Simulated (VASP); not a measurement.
Write the native input for VASP 6.6.1 that does the following.

| Quantity | Value |
| --- | --- |
| Task | relaxation of the atoms |
| Functional | PBE |
| Potentials or basis | VASP PAW PBE potentials, release 64 (Al) |
| Cutoff | 520 eV |
| k mesh | 2 × 1 × 1 |
| Occupations | fermi-dirac, width 0.05 eV |
| Spin | no spin polarisation |
| Dipole correction | no |
| Atoms held fixed (from 0) | [0, 1, 2, 3, 4, 5] |
| Further INCAR settings | LREAL = Auto; ALGO = Normal; EDIFF = 1e-06; IBRION = 2; EDIFFG = -0.08; NSW = 45 |

The structure of Al lies in POSCAR:

```
Al
1.0
    5.7275650000      0.0000000000      0.0000000000
    0.0000000000      8.5913470000      0.0000000000
    0.0000000000      0.0000000000     18.0750000000
Al
24
Selective dynamics
Direct
    0.2500000000      0.1666667000      0.0553250000  F F F
    0.7500000000      0.1666667000      0.0553250000  F F F
    0.2500000000      0.5000000000      0.0553250000  F F F
    0.7500000000      0.5000000000      0.0553250000  F F F
    0.2500000000      0.8333333000      0.0553250000  F F F
    0.7500000000      0.8333333000      0.0553250000  F F F
    0.0000000000      0.0000000000      0.1673582000  T T T
    0.5000000000      0.0000000000      0.1673582000  T T T
    0.0000000000      0.3333333000      0.1673582000  T T T
    0.5000000000      0.3333333000      0.1673582000  T T T
    0.0000000000      0.6666667000      0.1673582000  T T T
    0.5000000000      0.6666667000      0.1673582000  T T T
    0.2500000000      0.1666667000      0.2793914000  T T T
    0.7500000000      0.1666667000      0.2793914000  T T T
    0.2500000000      0.5000000000      0.2793914000  T T T
    0.7500000000      0.5000000000      0.2793914000  T T T
    0.2500000000      0.8333333000      0.2793914000  T T T
    0.7500000000      0.8333333000      0.2793914000  T T T
    0.0000000000      0.0000000000      0.3914246000  T T T
    0.5000000000      0.0000000000      0.3914246000  T T T
    0.0000000000      0.3333333000      0.3914246000  T T T
    0.5000000000      0.3333333000      0.3914246000  T T T
    0.0000000000      0.6666667000      0.3914246000  T T T
    0.5000000000      0.6666667000      0.3914246000  T T T
```

One way to write it, as run:

INCAR

```
ALGO = Normal ; EDIFF = 1E-6
EDIFFG = -0.08 ; ENCUT = 520
GGA = PE ; IBRION = 2
ISIF = 2 ; ISMEAR = -1
LASPH = T ; LCHARG = F
LREAL = Auto ; LWAVE = F
NELM = 60 ; NSW = 45
PREC = Accurate ; SIGMA = 0.05
```

KPOINTS

```
k-points
0
Gamma
  2 1 1
```

Potentials or basis: VASP PAW PBE potentials, release 64 (Al).

Command:

```bash
$ cat potpaw_PBE.64/Al/POTCAR > POTCAR
$ mpirun -np 1 vasp_std > vasp.out
```

It gave:

```json
{"Energy gained by relaxing": "1.7 meV/atom", "Ionic steps": "3", "Band gap on the k mesh": "zero (filled and empty bands touch)"}
```

Caveat: the k points lie up to 0.73 Å⁻¹ apart; there is no dipole correction, which matters where the two faces differ.

Run time: 7.1 min on 1 thread of Intel(R) Xeon(R) Processor (Emerald Rapids), on a shared host, peak memory 0.89 GiB.
